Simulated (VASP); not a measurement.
# CoPtO2 (R-3m) in VASP: further runs

CoPtO2 is run at these levels: PBE; tasks: single point.

Program: VASP 6.6.1. These are calculated values, not measurements. Logs are shortened: lines on timing, memory, paths and dates and some standing lists are left out, and cuts for length are marked.

### 1 The cell of the first run

It takes space group R-3m (No. 166, trigonal). The conventional cell has a = 2.769 Å, b = 2.769 Å, c = 17.883 Å, α = 90.00°, β = 90.00°, γ = 120.00°. Within 2.5 Å of Co (site symmetry -3m) lie 6 O at 1.87 Å. Within 2.8 Å of Pt (site symmetry -3m) lie 2 O at 2.01 Å and 6 Pt at 2.77 Å. O (site symmetry 3m) has 3 Co at 1.87 Å and 1 Pt at 2.01 Å and 3 O at 2.52 Å within 2.6 Å.

### 2 Single point, PBE (strain -0.030 along x and y, +0.000 along z)

File INCAR:

```
PREC = Accurate
ENCUT = 520
EDIFF = 1E-6
ISMEAR = 0
SIGMA = 0.15
LREAL = F
LASPH = T
NELM = 60
ALGO = Normal
ISIF = 2
LWAVE = F
LCHARG = F
GGA = PE
NBANDS = 24
```

File KPOINTS:

```
Automatic mesh
0
Gamma
  18 18 18
```

File POSCAR:

```
CoPtO2
1.0
    1.3845731292      0.7993836689      5.9610846606
   -1.3845731292      0.7993836689      5.9610846606
    0.0000000000     -1.5987673378      5.9610846606
Co Pt O
1 1 2
Direct
    0.5000000000      0.5000000000      0.5000000000
    0.0000000000      0.0000000000      0.0000000000
    0.8876528272      0.8876528272      0.8876528272
    0.1123471728      0.1123471728      0.1123471728
```

Potentials or basis: VASP PAW PBE potentials, release 64 (Co, Pt, O).

Command:

```console
$ cat potpaw_PBE.64/Co/POTCAR potpaw_PBE.64/Pt/POTCAR potpaw_PBE.64/O/POTCAR > POTCAR
$ mpirun -np 1 vasp_std > vasp.out
```

OUTCAR:

```text
PREC = Accurate
   ENCUT = 520
   EDIFF = 1E-6
   ISMEAR = 0
   LREAL = F
   LASPH = T
   NELM = 60
   ISIF = 2
   GGA = PE

 ion  position               nearest neighbor table
   1  0.500  0.500  0.500-   4 1.87   4 1.87   3 1.87   3 1.87   4 1.87   3 1.87
   2  0.000  0.000  0.000-   3 2.01   4 2.01
   3  0.888  0.888  0.888-   1 1.87   1 1.87   1 1.87   2 2.01
   4  0.112  0.112  0.112-   1 1.87   1 1.87   1 1.87   2 2.01

  LATTYP: Found a trigonal (rhomboedric) cell.
 ALAT       =     6.1717572320
 COS(alpha) =     0.8993429671

  Lattice vectors:

 A1 = (   1.3845731292,   0.7993836689,   5.9610846606)
 A2 = (  -1.3845731292,   0.7993836689,   5.9610846606)
 A3 = (   0.0000000000,  -1.5987673378,   5.9610846606)

Analysis of symmetry for initial positions (statically):
=====================================================================
 Subroutine PRICEL returns:
 Original cell was already a primitive cell.

 Routine SETGRP: Setting up the symmetry group for a
 trigonal (rhombohedral) supercell.

 Subroutine GETGRP returns: Found 12 space group operations
 (whereof 12 operations were pure point group operations)
 out of a pool of 12 trial point group operations.

The static configuration has the point symmetry D_3d.

Analysis of symmetry for dynamics (positions and initial velocities):
=====================================================================
 Subroutine PRICEL returns:
 Original cell was already a primitive cell.

 Routine SETGRP: Setting up the symmetry group for a
 trigonal (rhombohedral) supercell.

 Subroutine GETGRP returns: Found 12 space group operations
 (whereof 12 operations were pure point group operations)
 out of a pool of 12 trial point group operations.

The dynamic configuration has the point symmetry D_3d.

 Subroutine INISYM returns: Found 12 space group operations
 (whereof 12 operations are pure point group operations),
 and found     1 'primitive' translations

----------------------------------------------------------------------------------------

                                     Primitive cell

  volume of cell :      39.5866

  direct lattice vectors                    reciprocal lattice vectors
     1.384573129  0.799383669  5.961084661     0.361122132  0.208493960  0.055918235
    -1.384573129  0.799383669  5.961084661    -0.361122132  0.208493960  0.055918235
     0.000000000 -1.598767338  5.961084661     0.000000000 -0.416987920  0.055918235

  length of vectors
     6.171757232  6.171757232  6.171757232     0.420720542  0.420720542  0.420720542

  position of ions in fractional coordinates (direct lattice)
     0.500000000  0.500000000  0.500000000
     0.000000000  0.000000000  0.000000000
     0.887652827  0.887652827  0.887652827
     0.112347173  0.112347173  0.112347173

  ion indices of the primitive-cell ions
   primitive index   ion index
                 1           1
                 2           2
                 3           3
                 4           4

----------------------------------------------------------------------------------------

 KPOINTS: Automatic mesh

Automatic generation of k-mesh.
 Grid dimensions read from file:
 generate k-points for:   18   18   18

 Generating k-lattice:

  Cartesian coordinates                     Fractional coordinates (reciprocal lattice)
     0.020062341  0.011582998  0.003106569     0.055555556  0.000000000  0.000000000
    -0.020062341  0.011582998  0.003106569     0.000000000  0.055555556  0.000000000
     0.000000000 -0.023165996  0.003106569     0.000000000  0.000000000  0.055555556

  Length of vectors
     0.023373363  0.023373363  0.023373363

  Shift w.r.t. Gamma in fractional coordinates (k-lattice)
     0.000000000  0.000000000  0.000000000

 Subroutine IBZKPT returns following result:
 ===========================================

 Found    580 irreducible k-points:

 Following reciprocal coordinates:
            Coordinates               Weight
  0.000000  0.000000  0.000000      1.000000
  0.055556  0.000000  0.000000      6.000000
  0.111111  0.000000  0.000000      6.000000
  0.166667  0.000000  0.000000      6.000000
  0.222222  0.000000  0.000000      6.000000
  0.277778  0.000000  0.000000      6.000000
[... 16 lines left out ...]
 -0.277778  0.055556 -0.000000     12.000000
 -0.222222  0.055556 -0.000000     12.000000
 [... further k-points ...]
   k-points           NKPTS =    580   k-points in BZ     NKDIM =    580   number of bands    NBANDS=     24
   number of dos      NEDOS =    301   number of ions     NIONS =      4
   total plane-waves  NPLWV = 110592
   dimension x,y,z NGX =    48 NGY =   48 NGZ =   48
   dimension x,y,z NGXF=    96 NGYF=   96 NGZF=   96
   ions per type =               1   1   2
   NGX,Y,Z   is equivalent  to a cutoff of  12.93, 12.93, 12.93 a.u.
   NGXF,Y,Z  is equivalent  to a cutoff of  25.86, 25.86, 25.86 a.u.
 SYSTEM =  unknown system
   PREC   = accura    normal or accurate (medium, high low for compatibility)
   ISTART =      0    job   : 0-new  1-cont  2-samecut
   ICHARG =      2    charge: 1-file 2-atom 10-const
   ISPIN  =      1    spin polarized calculation?
   LNONCOLLINEAR =      F non collinear calculations
   LSORBIT =      F    spin-orbit coupling
   LASPH  =      T    aspherical Exc in radial PAW
   ENCUT  =  520.0 eV  38.22 Ry    6.18 a.u.  11.48 11.48 11.48*2*pi/ulx,y,z
   NELM   =     60;   NELMIN=  2; NELMDL= -5     # of ELM steps
   EDIFF  = 0.1E-05   stopping-criterion for ELM
   LREAL  =      F    real-space projection
   EDIFFG = 0.1E-04   stopping-criterion for IOM
   NSW    =      0    number of steps for IOM
   IBRION =     -1    ionic relax: 0-MD 1-quasi-New 2-CG
   NFREE  =      0    steps in history (QN), initial steepest desc. (CG)
   ISIF   =      2    stress and relaxation
   ISYM   =      2    0-nonsym 1-usesym 2-fastsym
   POTIM  = 0.5000    time-step for ionic-motion
   TEBEG  =    0.0;   TEEND  =   0.0 temperature during run
   PSTRESS=    0.0 pullay stress
   NELECT =      31.0000    total number of electrons
   NUPDOWN=      -1.0000    fix difference up-down
   EMIN   =  10.00;   EMAX   =-10.00  energy-range for DOS
   EFERMI =   0.00;   METHOD = LEGACY
   ISMEAR =     0;   SIGMA  =   0.15  broadening in eV -4-tet -1-fermi 0-gaus
   EFERMI_NEDOS =   21; number of points for ismear=-14 and -15
   IALGO  =     38    algorithm
   IMIX   =      4    mixing-type and parameters
     AMIX     =   0.40;   BMIX     =  1.00
     AMIX_MAG =   1.60;   BMIX_MAG =  1.00
  volume/ion in A,a.u.               =       9.90        66.79
  Fermi-wavevector in a.u.,A,eV,Ry     =   1.508966  2.851533 30.980177  2.276979
  Thomas-Fermi vector in A             =   2.619351
   LORBIT       =      0    0 simple, 1 ext, 2 COOP (PROOUT), +10 PAW based schemes
   GGA     = PE    functional components
   LHFCALC =     F    Hartree Fock is set to
   AEXX    =    0.0000 exact exchange contribution
   IVDW    =     0    specifies the selected vdW correction
   LEPSILON=     F    determine dielectric tensor
   LRPA    =     F    only Hartree local field effects (RPA)
 non-spin polarized calculation
 Gauss-broadening in eV      SIGMA  =   0.15
  energy-cutoff  :      520.00
  volume of cell :       39.59
 maximum number of plane-waves:      1081
 NGX is ok and might be reduce to    48
   NGX = 23   NGY = 23   NGZ = 23

 number of electron      30.9999999 magnetization

 Free energy of the ion-electron system (eV)
  ---------------------------------------------------
  ext. energy  EPLUGINS =         0.00000000
  ---------------------------------------------------
  free energy    TOTEN  =       -26.31959144 eV

  energy without entropy =      -26.31123285  energy(sigma->0) =      -26.31541214

 E-fermi :   9.3952     XC(G=0): -12.9032

 val. band max:        9.3744914918   @ k =  -0.3333  -0.3333   0.1111
 cond. band min:       9.4433990670   @ k =   0.4444   0.4444   0.0000
 fundamental gap:      0.0689075752
 Fermi energy:         9.3952189443

 k-point     1 :       0.0000    0.0000    0.0000
  band No.  band energies     occupation
      1     -12.6425      2.00000
      2     -10.6648      2.00000
      3      -0.6791      2.00000
      4       1.9069      2.00000
      5       2.5749      2.00000
      6       2.5749      2.00000
[... 16 lines left out ...]
     23      25.1296      0.00000
     24      27.2742      0.00000

 k-point     2 :       0.0556    0.0000    0.0000
  band No.  band energies     occupation
      1     -12.6030      2.00000
      2     -10.6603      2.00000
      3      -0.6270      2.00000
      4       2.0031      2.00000
      5       2.4466      2.00000
      6       2.5937      2.00000
[... 16 lines left out ...]
     23      25.2444      0.00000
     24      26.8173      0.00000

 k-point     3 :       0.1111    0.0000    0.0000
  band No.  band energies     occupation
      1     -12.4868      2.00000
      2     -10.6477      2.00000
      3      -0.4776      2.00000
      4       2.1492      2.00000
      5       2.2794      2.00000
      6       2.6475      2.00000
[... 16 lines left out ...]
     23      25.4238      0.00000
     24      25.8489      0.00000
[... 514 lines left out ...]
 k-point    23 :      -0.2778    0.0556   -0.0000
  band No.  band energies     occupation
      1     -11.6434      2.00000
      2     -10.5817      2.00000
      3       0.4361      2.00000
      4       1.1749      2.00000
      5       2.4098      2.00000
      6       2.9732      2.00000
[... 16 lines left out ...]
     23      23.0232      0.00000
     24      24.3635      0.00000

 k-point    24 :      -0.2222    0.0556   -0.0000
  band No.  band energies     occupation
      1     -11.9173      2.00000
      2     -10.5907      2.00000
      3       0.1648      2.00000
      4       1.3869      2.00000
      5       2.7145      2.00000
      6       2.9670      2.00000
[... 16 lines left out ...]
     23      23.4771      0.00000
     24      23.7138      0.00000

 [... further k-points ...]

------------------------ aborting loop because EDIFF is reached ----------------------------------------

  FORCE on cell =-STRESS in cart. coord.  units (eV):
  Direction    XX          YY          ZZ          XY          YZ          ZX
  --------------------------------------------------------------------------------------
  -------------------------------------------------------------------------------------
  Total        4.6107769      4.6107769      2.3960276      0.0000000     -0.0000000      0.0000000
  in kB      186.6108883    186.6108883     96.9738627      0.0000000     -0.0000000      0.0000000
  external PRESSURE =     156.7318798 kB  Pullay stress =       0.0000000 kB

 VOLUME and BASIS-vectors are now :
 -----------------------------------------------------------------------------
  energy-cutoff  :      520.00
  volume of cell :       39.59
      direct lattice vectors                 reciprocal lattice vectors
     1.384573129  0.799383669  5.961084661     0.361122132  0.208493960  0.055918235
    -1.384573129  0.799383669  5.961084661    -0.361122132  0.208493960  0.055918235
     0.000000000 -1.598767338  5.961084661     0.000000000 -0.416987920  0.055918235

 POSITION                                       TOTAL-FORCE (eV/Angst)
 -----------------------------------------------------------------------------------
      0.00000      0.00000      8.94163         0.000000      0.000000     -0.000000
      0.00000      0.00000      0.00000         0.000000     -0.000000     -0.000000
      0.00000      0.00000     15.87412         0.000000      0.000000      0.555600
      0.00000      0.00000      2.00913         0.000000     -0.000000     -0.555600
 -----------------------------------------------------------------------------------
    total drift:                               -0.000000     -0.000000      0.000000

  FREE ENERGIE OF THE ION-ELECTRON SYSTEM (eV)
  ---------------------------------------------------
  free  energy   TOTEN  =       -26.3195914419 eV

  energy  without entropy=      -26.3112328451  energy(sigma->0) =      -26.31541214
```

Run time: 19 min. Hardware: 1 thread of Intel Xeon 6975P-C (Granite Rapids), shared host; peak memory 0.79 GiB.

What came out:

- Free energy: -26.3196 eV
- Pressure: 15.7 GPa
- Largest force: 0.556 eV/Å
- Band gap on the k mesh: zero (an odd number of electrons rules out a gap without spin polarisation)

Forces on the atoms (eV/Å):
```
Co   0.000  0.000  0.000
Pt   0.000  0.000  0.000
O    0.000  0.000  0.556
O    0.000  0.000 -0.556
```

Caveat: the cell differs from its parent crystal (strain -0.030 along x and y, +0.000 along z); the stress differs along the axes, from 10 to 19 GPa; spin-orbit coupling is left out, which moves the levels of the heavy elements; an odd number of electrons without spin polarisation forces a metal; a magnetic or distorted state may lie lower; the run has no spin polarisation; semilocal functionals often make such compounds metallic where correlation or magnetic order opens a gap, which also shifts bond lengths. Spin polarisation is off, so any magnetic state and its effect on volume and gap are missing.

### 3 Single point, PBE (strain -0.015 along x and y, -0.030 along z)

File INCAR:

```
SYSTEM = CoPtO2
  PREC = Accurate
  ENCUT = 520
  EDIFF = 1E-6
  ISMEAR = 0
  SIGMA = 0.15
  LREAL = .FALSE.
  LASPH = .TRUE.
  NELM = 60
  ALGO = Fast
  ISIF = 2
  LWAVE = .FALSE.
  LCHARG = .FALSE.
  GGA = PE
  NBANDS = 24
```

File KPOINTS:

```
regular mesh
0
G
  18 18 18
  0 0 0
```

File POSCAR:

```
CoPtO2
1.0
    1.4059840539      0.8117452720      5.7822521208
   -1.4059840539      0.8117452720      5.7822521208
    0.0000000000     -1.6234905440      5.7822521208
Co Pt O
1 1 2
Direct
    0.5000000000      0.5000000000      0.5000000000
    0.0000000000      0.0000000000      0.0000000000
    0.8876528272      0.8876528272      0.8876528272
    0.1123471728      0.1123471728      0.1123471728
```

Potentials or basis: VASP PAW PBE potentials, release 64 (Co, Pt, O).

Command:

```console
$ cat potpaw_PBE.64/Co/POTCAR potpaw_PBE.64/Pt/POTCAR potpaw_PBE.64/O/POTCAR > POTCAR
$ mpirun -np 1 vasp_std > vasp.out
```

Run time: 50 min. Hardware: 1 thread of AMD EPYC 9755, shared host; peak memory 0.76 GiB.

The run converged. Its results:

```
Free energy            : -26.3005 eV
Pressure               : 18.4 GPa
Largest force          : 0.208 eV/Å
Band gap on the k mesh : zero (an odd number of electrons rules out a gap without spin polarisation)
```

Forces in eV/Å, atoms in the order of the input:
```
Co   0.000  0.000  0.000
Pt   0.000  0.000  0.000
O    0.000  0.000 -0.208
O    0.000  0.000  0.208
```

Stress tensor (GPa, compression positive):
```
13.35  0.00  0.00
 0.00 13.35  0.00
 0.00  0.00 28.58
```

Levels at points of the mesh, in eV from the Fermi level:
| k point | band 13 | band 14 | band 15 | band 16 | band 17 | band 18 | band 19 | band 20 |
| --- | --- | --- | --- | --- | --- | --- | --- | --- |
| (0.00, 0.00, 0.00) | -2.02 | -1.66 | -1.66 | -1.45 | 2.06 | 2.06 | 3.35 | 5.53 |
| (0.50, 0.00, 0.00) | -1.29 | -1.04 | 0.03 | 1.13 | 1.41 | 1.57 | 2.54 | 7.50 |
| (0.50, 0.50, 0.00) | -1.28 | -1.08 | 0.03 | 0.34 | 1.92 | 2.41 | 2.53 | 8.26 |
| (0.50, 0.50, 0.50) | -1.91 | -0.83 | -0.67 | -0.67 | 1.54 | 1.54 | 4.62 | 4.67 |

Caveat: the cell differs from its parent crystal (strain -0.015 along x and y, -0.030 along z); the stress differs along the axes, from 13 to 29 GPa; spin-orbit coupling is left out, which moves the levels of the heavy elements; an odd number of electrons without spin polarisation forces a metal; a magnetic or distorted state may lie lower; the run has no spin polarisation; semilocal functionals often make such compounds metallic where correlation or magnetic order opens a gap, which also shifts bond lengths. Spin polarisation is off, so any magnetic state and its effect on volume and gap are missing.

(Continued in part 2 of 2.)

The gap in the log of VASP goes by the Fermi energy; the results here count the filled bands.